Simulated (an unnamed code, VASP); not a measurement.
## One calculation of InSb, two programs

INCAR

```
SYSTEM = InSb
PREC = Accurate ; ENCUT = 500
EDIFF = 1E-7 ; ISMEAR = 1
SIGMA = 0.025 ; LREAL = .FALSE.
LASPH = .TRUE. ; NELM = 120
ALGO = Normal ; ISIF = 3
LWAVE = .FALSE. ; LCHARG = .FALSE.
GGA = PS ; IBRION = 2
NSW = 60 ; EDIFFG = -0.01
GGA_COMPAT = .FALSE. ; NELMIN = 4
```

KPOINTS

```
Automatic mesh
0
G
  5 5 5
  0 0 0
```

POSCAR

```
InSb
1.0
    0.0000000000      3.1242040000      3.1242040000
    3.1242040000      0.0000000000      3.1242040000
    3.1242040000      3.1242040000      0.0000000000
In Sb
1 1
Direct
    0.0000000000      0.0000000000      0.0000000000
    0.5000000000      0.5000000000      0.5000000000
```

Input for the unnamed code:

```yaml
crystal:
  lattice:
    - [0.0, 3.124204, 3.124204]
    - [3.124204, 0.0, 3.124204]
    - [3.124204, 3.124204, 0.0]
  atoms:
    - { symbol: In, position: [0.0, 0.0, 0.0] }
    - { symbol: Sb, position: [0.5, 0.5, 0.5] }
  symmetry: { tolerance: 0.0003 }
kpoints:
  mp_grid: { grid: [5, 5, 5], shift: [0, 0, 0] }
magnetization:
  spin_polarized: false
scf:
  occupations: { method: methfessel_paxton, width: 0.025 }
  n_extra_bands: 8
hamiltonian:
  pseudopotentials: { kind: paw }
  xc: pbesol
basis:
  ecutwfc: 420
output:
  forces: true
  stress: true
  eigenvalues: true
relax:
  max_steps: 40
  cell: {}
```

Alike in both runs: task relaxation of cell and atoms; functional PBEsol; k mesh 5 × 5 × 5; occupations methfessel-paxton of order 1, width 0.025 eV; no spin polarisation.

|  | VASP | unnamed code |
| --- | --- | --- |
| version | VASP 6.6.1 | unnamed code |
| potentials or method | VASP PAW PBE potentials, release 64 (In_d, Sb), cutoff 500 eV | PAW plane waves |
| valence electrons in the cell | 18 | 28 |

|  | VASP | unnamed code | unnamed code less VASP |
| --- | --- | --- | --- |
| gap on the k mesh at the Fermi level, each at its own relaxed structure (eV) | none | none | - |
| relaxed volume (Å³/atom) | 27.59 | 27.59 | +0.001 |
| relaxed cell length with the largest relative difference (Å) | 4.273 | 4.273 | +0.0001 |

VASP's potentials were made for PBE, not for PBEsol. A gap of «none» marks a metal or a gap that the smearing closes. VASP's potentials hold 18 valence electrons a cell and the unnamed code's 28, so a difference there can come from the potentials and not from the codes.

Neither program's run includes spin-orbit coupling.

Cost of the runs:

- unnamed code: 8.6 s of wall time on 1 thread of an Arm Neoverse N1, started by `dft run input.yaml --threads 1 --pin off --max-ram 2560MiB --backend cpu --events-out ev --progress --plain --runs-dir out`.

Each run was timed once on a host shared with other jobs, which can slow it. The unnamed code's time covers its whole relaxation, of 5 steps. The unnamed code was a development build.
